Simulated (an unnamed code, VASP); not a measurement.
**Two plane-wave programs on TiC**

```
CELL_PARAMETERS angstrom
0.00000 2.15930 2.15930
2.15930 0.00000 2.15930
2.15930 2.15930 0.00000
ATOMIC_POSITIONS crystal
Ti 0.00000 0.00000 0.00000
C 0.50000 0.50000 0.50000
```

Alike in both runs: task relaxation of cell and atoms; functional PBE; k mesh 13 × 13 × 13; occupations fermi-dirac, width 0.1 eV; no spin polarisation.

```csv
,VASP,unnamed code
version,VASP 6.6.1,unnamed code
potentials or method,"VASP PAW PBE potentials, release 64 (Ti_sv, C)",PAW plane waves
plane-wave cutoff (eV),600,420
valence electrons in the cell,16,16
```

```tsv
	VASP	unnamed code	unnamed code less VASP
gap on the k mesh at the Fermi level, each at its own relaxed structure (eV)	none	none	-
relaxed volume (Å³/atom)	10.17	10.17	-0.008
relaxed length of the cell vector where the two differ most in proportion (Å)	3.064	3.064	-0.0008
```

A gap of «none» marks a metal or a gap that the smearing closes.

Time and hardware:

- unnamed code: 4.1 s of wall time on 2 threads of an Arm Neoverse V1, started by `dft run input.yaml --threads 2 --pin off --max-ram 5632MiB --backend cpu --events-out ev --progress --plain --runs-dir out`.

Each run was timed once on a host shared with other jobs, which can slow it. The unnamed code's time covers its whole relaxation, of 4 steps. The unnamed code was a development build. These times show the scale of the cost.
